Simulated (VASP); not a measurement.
# Tl3HO (Pm-3m) in VASP: single point with PBEsol

Aim: the single point of Tl3HO with PBEsol.

Program: VASP 6.6.1. These are calculated values, not measurements. Logs are shortened: lines on timing, memory, paths and dates and some standing lists are left out, and cuts for length are marked.

**1. The cell of the first run**

It takes space group Pm-3m (No. 221, cubic). Conventional cell: a = 5.532 Å, b = 5.532 Å, c = 5.532 Å, α = 90.00°, β = 90.00°, γ = 90.00°. Within 5.1 Å of O (site symmetry m-3m) lie 12 Tl at 3.91 Å and 8 H at 4.79 Å. Within 3.6 Å of H (site symmetry m-3m) lie 6 Tl at 2.77 Å. Tl (site symmetry 4/mmm) has 2 H at 2.77 Å within 3.6 Å.

**2. Single point, PBEsol**

Input file INCAR:

```
SYSTEM = Tl3HO
PREC     = Accurate       ! precision mode
ENCUT    = 520            ! plane-wave cutoff, eV
EDIFF    = 1E-6           ! SCF threshold, eV
ISMEAR   = 0              ! smearing method
SIGMA    = 0.05           ! smearing width, eV
LREAL    = .FALSE.        ! projectors in reciprocal space
LASPH    = .TRUE.         ! aspherical terms in the spheres
NELM     = 80             ! most SCF steps
ALGO     = Normal         ! electronic algorithm
ISIF     = 2              ! what is computed and relaxed
LWAVE    = .FALSE.        ! write WAVECAR
LCHARG   = .FALSE.        ! write CHGCAR
GGA      = PS             ! functional
NBANDS   = 31             ! bands
```

Input file KPOINTS:

```
regular mesh
0
G
  4 4 4
  0 0 0
```

Input file POSCAR:

```
Tl3HO
1.0
    5.5320138348      0.0000000000      0.0000000000
    0.0000000000      5.5320138348      0.0000000000
    0.0000000000      0.0000000000      5.5320138348
O H Tl
1 1 3
Direct
    0.0000000000      0.0000000000      0.0000000000
    0.5000000000      0.5000000000      0.5000000000
    0.5000000000      0.5000000000      0.0000000000
    0.5000000000      0.0000000000      0.5000000000
    0.0000000000      0.5000000000      0.5000000000
```

Potentials or basis: VASP PAW PBE potentials, release 64 (O, H, Tl_d).

Run with:

```sh
$ cat potpaw_PBE.64/O/POTCAR potpaw_PBE.64/H/POTCAR potpaw_PBE.64/Tl_d/POTCAR > POTCAR
$ mpirun -np 1 vasp_std > vasp.out
```

OUTCAR:

```text
SYSTEM = Tl3HO
   PREC = Accurate
   ENCUT = 520
   EDIFF = 1E-6
   ISMEAR = 0
   LREAL = .FALSE.
   LASPH = .TRUE.
   NELM = 80
   ISIF = 2
   GGA = PS

 ion  position               nearest neighbor table
   1  0.000  0.000  0.000-
   2  0.500  0.500  0.500-
   3  0.500  0.500  0.000-   4 3.91   5 3.91   4 3.91   5 3.91   4 3.91   4 3.91   5 3.91   5 3.91

   4  0.500  0.000  0.500-   3 3.91   5 3.91   3 3.91   3 3.91   5 3.91   3 3.91   5 3.91   5 3.91

   5  0.000  0.500  0.500-   3 3.91   4 3.91   3 3.91   4 3.91   3 3.91   4 3.91   3 3.91   4 3.91

  LATTYP: Found a simple cubic cell.
 ALAT       =     5.5320138348

  Lattice vectors:

 A1 = (   5.5320138348,   0.0000000000,   0.0000000000)
 A2 = (   0.0000000000,   5.5320138348,   0.0000000000)
 A3 = (   0.0000000000,   0.0000000000,   5.5320138348)

Analysis of symmetry for initial positions (statically):
=====================================================================
 Subroutine PRICEL returns:
 Original cell was already a primitive cell.

 Routine SETGRP: Setting up the symmetry group for a
 simple cubic supercell.

 Subroutine GETGRP returns: Found 48 space group operations
 (whereof 48 operations were pure point group operations)
 out of a pool of 48 trial point group operations.

The static configuration has the point symmetry O_h .

Analysis of symmetry for dynamics (positions and initial velocities):
=====================================================================
 Subroutine PRICEL returns:
 Original cell was already a primitive cell.

 Routine SETGRP: Setting up the symmetry group for a
 simple cubic supercell.

 Subroutine GETGRP returns: Found 48 space group operations
 (whereof 48 operations were pure point group operations)
 out of a pool of 48 trial point group operations.

The dynamic configuration has the point symmetry O_h .

 Subroutine INISYM returns: Found 48 space group operations
 (whereof 48 operations are pure point group operations),
 and found     1 'primitive' translations

----------------------------------------------------------------------------------------

                                     Primitive cell

  volume of cell :     169.2972

  direct lattice vectors                    reciprocal lattice vectors
     5.532013835  0.000000000  0.000000000     0.180765998  0.000000000  0.000000000
     0.000000000  5.532013835  0.000000000     0.000000000  0.180765998  0.000000000
     0.000000000  0.000000000  5.532013835     0.000000000  0.000000000  0.180765998

  length of vectors
     5.532013835  5.532013835  5.532013835     0.180765998  0.180765998  0.180765998

  position of ions in fractional coordinates (direct lattice)
     0.000000000  0.000000000  0.000000000
     0.500000000  0.500000000  0.500000000
     0.500000000  0.500000000  0.000000000
     0.500000000  0.000000000  0.500000000
     0.000000000  0.500000000  0.500000000

  ion indices of the primitive-cell ions
   primitive index   ion index
                 1           1
                 2           2
                 3           3
                 4           4
                 5           5

----------------------------------------------------------------------------------------

 KPOINTS: regular mesh

Automatic generation of k-mesh.
 Grid dimensions read from file:
 generate k-points for:    4    4    4

 Generating k-lattice:

  Cartesian coordinates                     Fractional coordinates (reciprocal lattice)
     0.045191499  0.000000000  0.000000000     0.250000000  0.000000000  0.000000000
     0.000000000  0.045191499  0.000000000     0.000000000  0.250000000  0.000000000
     0.000000000  0.000000000  0.045191499     0.000000000  0.000000000  0.250000000

  Length of vectors
     0.045191499  0.045191499  0.045191499

  Shift w.r.t. Gamma in fractional coordinates (k-lattice)
     0.000000000  0.000000000  0.000000000

 Subroutine IBZKPT returns following result:
 ===========================================

 Found     10 irreducible k-points:

 Following reciprocal coordinates:
            Coordinates               Weight
  0.000000  0.000000  0.000000      1.000000
  0.250000  0.000000  0.000000      6.000000
  0.500000  0.000000  0.000000      3.000000
  0.250000  0.250000  0.000000     12.000000
  0.500000  0.250000  0.000000     12.000000
  0.500000  0.500000  0.000000      3.000000
  0.250000  0.250000  0.250000      8.000000
  0.500000  0.250000  0.250000     12.000000
  0.500000  0.500000  0.250000      6.000000
  0.500000  0.500000  0.500000      1.000000
   k-points           NKPTS =     10   k-points in BZ     NKDIM =     10   number of bands    NBANDS=     31
   number of dos      NEDOS =    301   number of ions     NIONS =      5
   total plane-waves  NPLWV =  74088
   dimension x,y,z NGX =    42 NGY =   42 NGZ =   42
   dimension x,y,z NGXF=    84 NGYF=   84 NGZF=   84
   ions per type =               1   1   3
   NGX,Y,Z   is equivalent  to a cutoff of  12.62, 12.62, 12.62 a.u.
   NGXF,Y,Z  is equivalent  to a cutoff of  25.24, 25.24, 25.24 a.u.
 SYSTEM =  Tl3HO
   PREC   = accura    normal or accurate (medium, high low for compatibility)
   ISTART =      0    job   : 0-new  1-cont  2-samecut
   ICHARG =      2    charge: 1-file 2-atom 10-const
   ISPIN  =      1    spin polarized calculation?
   LNONCOLLINEAR =      F non collinear calculations
   LSORBIT =      F    spin-orbit coupling
   LASPH  =      T    aspherical Exc in radial PAW
   ENCUT  =  520.0 eV  38.22 Ry    6.18 a.u.  10.29 10.29 10.29*2*pi/ulx,y,z
   NELM   =     80;   NELMIN=  2; NELMDL= -5     # of ELM steps
   EDIFF  = 0.1E-05   stopping-criterion for ELM
   LREAL  =      F    real-space projection
   EDIFFG = 0.1E-04   stopping-criterion for IOM
   NSW    =      0    number of steps for IOM
   IBRION =     -1    ionic relax: 0-MD 1-quasi-New 2-CG
   NFREE  =      0    steps in history (QN), initial steepest desc. (CG)
   ISIF   =      2    stress and relaxation
   ISYM   =      2    0-nonsym 1-usesym 2-fastsym
   POTIM  = 0.5000    time-step for ionic-motion
   TEBEG  =    0.0;   TEEND  =   0.0 temperature during run
   PSTRESS=    0.0 pullay stress
   NELECT =      46.0000    total number of electrons
   NUPDOWN=      -1.0000    fix difference up-down
   EMIN   =  10.00;   EMAX   =-10.00  energy-range for DOS
   EFERMI =   0.00;   METHOD = LEGACY
   ISMEAR =     0;   SIGMA  =   0.05  broadening in eV -4-tet -1-fermi 0-gaus
   EFERMI_NEDOS =   21; number of points for ismear=-14 and -15
   IALGO  =     38    algorithm
   IMIX   =      4    mixing-type and parameters
     AMIX     =   0.40;   BMIX     =  1.00
     AMIX_MAG =   1.60;   BMIX_MAG =  1.00
  volume/ion in A,a.u.               =      33.86       228.49
  Fermi-wavevector in a.u.,A,eV,Ry     =   1.060338  2.003748 15.297247  1.124316
  Thomas-Fermi vector in A             =   2.195715
   LORBIT       =      0    0 simple, 1 ext, 2 COOP (PROOUT), +10 PAW based schemes
   GGA     = PS    functional components
   LHFCALC =     F    Hartree Fock is set to
   AEXX    =    0.0000 exact exchange contribution
   IVDW    =     0    specifies the selected vdW correction
   LEPSILON=     F    determine dielectric tensor
   LRPA    =     F    only Hartree local field effects (RPA)
 non-spin polarized calculation
 Gauss-broadening in eV      SIGMA  =   0.05
  energy-cutoff  :      520.00
  volume of cell :      169.30
 maximum number of plane-waves:      4632
 NGX is ok and might be reduce to    42
   NGX = 21   NGY = 21   NGZ = 21

 number of electron      46.0000000 magnetization

 Free energy of the ion-electron system (eV)
  ---------------------------------------------------
  ext. energy  EPLUGINS =         0.00000000
  ---------------------------------------------------
  free energy    TOTEN  =       -12.97882179 eV

  energy without entropy =      -12.97656573  energy(sigma->0) =      -12.97769376

 E-fermi :   1.2919     XC(G=0):  -7.8497

 val. band max:        1.2710881686   @ k =   0.5000   0.5000   0.0000
 cond. band min:       1.3125196316   @ k =   0.5000   0.0000   0.0000
 fundamental gap:      0.0414314629
 Fermi energy:         1.2919288490

 k-point     1 :       0.0000    0.0000    0.0000
  band No.  band energies     occupation
      1     -13.2722      2.00000
      2     -10.2611      2.00000
      3     -10.2441      2.00000
      4     -10.2441      2.00000
      5     -10.2441      2.00000
      6     -10.1729      2.00000
[... 23 lines left out ...]
     30       6.7228      0.00000
     31       6.7228      0.00000

 k-point     2 :       0.2500    0.0000    0.0000
  band No.  band energies     occupation
      1     -13.2706      2.00000
      2     -10.2399      2.00000
      3     -10.2279      2.00000
      4     -10.2088      2.00000
      5     -10.2088      2.00000
      6     -10.1697      2.00000
[... 23 lines left out ...]
     30       5.8245      0.00000
     31       6.2805      0.00000

 k-point     3 :       0.5000    0.0000    0.0000
  band No.  band energies     occupation
      1     -13.2688      2.00000
      2     -10.2354      2.00000
      3     -10.1831      2.00000
      4     -10.1653      2.00000
      5     -10.1304      2.00000
      6     -10.1304      2.00000
[... 23 lines left out ...]
     30       6.0775      0.00000
     31       6.0775      0.00000

 k-point     4 :       0.2500    0.2500    0.0000
  band No.  band energies     occupation
      1     -13.2694      2.00000
      2     -10.2141      2.00000
      3     -10.2131      2.00000
      4     -10.1960      2.00000
      5     -10.1839      2.00000
      6     -10.1599      2.00000
[... 159 lines left out ...]
     30       6.2546      0.00000
     31       6.4217      0.00000

 k-point     9 :       0.5000    0.5000    0.2500
  band No.  band energies     occupation
      1     -13.2674      2.00000
      2     -10.1847      2.00000
      3     -10.1847      2.00000
      4     -10.1747      2.00000
      5     -10.1607      2.00000
      6     -10.1607      2.00000
[... 23 lines left out ...]
     30       6.0962      0.00000
     31       6.9752      0.00000

 k-point    10 :       0.5000    0.5000    0.5000
  band No.  band energies     occupation
      1     -13.2676      2.00000
      2     -10.1903      2.00000
      3     -10.1903      2.00000
      4     -10.1903      2.00000
      5     -10.1796      2.00000
      6     -10.1796      2.00000
[... 23 lines left out ...]
     30       7.2347      0.00000
     31       7.5774      0.00000

------------------------ aborting loop because EDIFF is reached ----------------------------------------

  FORCE on cell =-STRESS in cart. coord.  units (eV):
  Direction    XX          YY          ZZ          XY          YZ          ZX
  --------------------------------------------------------------------------------------
  -------------------------------------------------------------------------------------
  Total       -5.8921743     -5.8921743     -5.8921743      0.0000000      0.0000000      0.0000000
  in kB      -55.7617498    -55.7617498    -55.7617498      0.0000000      0.0000000      0.0000000
  external PRESSURE =     -55.7617498 kB  Pullay stress =       0.0000000 kB

 VOLUME and BASIS-vectors are now :
 -----------------------------------------------------------------------------
  energy-cutoff  :      520.00
  volume of cell :      169.30
      direct lattice vectors                 reciprocal lattice vectors
     5.532013835  0.000000000  0.000000000     0.180765998  0.000000000  0.000000000
     0.000000000  5.532013835  0.000000000     0.000000000  0.180765998  0.000000000
     0.000000000  0.000000000  5.532013835     0.000000000  0.000000000  0.180765998

 POSITION                                       TOTAL-FORCE (eV/Angst)
 -----------------------------------------------------------------------------------
      0.00000      0.00000      0.00000         0.000000      0.000000      0.000000
      2.76601      2.76601      2.76601         0.000000      0.000000      0.000000
      2.76601      2.76601      0.00000         0.000000      0.000000      0.000000
      2.76601      0.00000      2.76601         0.000000      0.000000      0.000000
      0.00000      2.76601      2.76601         0.000000      0.000000      0.000000
 -----------------------------------------------------------------------------------
    total drift:                                0.000000     -0.000000     -0.000000

  FREE ENERGIE OF THE ION-ELECTRON SYSTEM (eV)
  ---------------------------------------------------
  free  energy   TOTEN  =       -12.9788217854 eV

  energy  without entropy=      -12.9765657251  energy(sigma->0) =      -12.97769376
```

Run time: 94 s. Hardware: 1 thread of AMD EPYC 7R43 (Zen 3), shared host; peak memory 0.24 GiB.

Results:

- Free energy: -12.9788 eV
- Pressure: -5.6 GPa
- Band gap on the k mesh: zero (band 23 reaches 1.31 eV, above the bottom of band 24 at 1.27 eV)

Caveat: the PAW data sets were made with another functional, which shifts forces and pressure a little; spin-orbit coupling is left out, which moves the levels of the heavy elements.
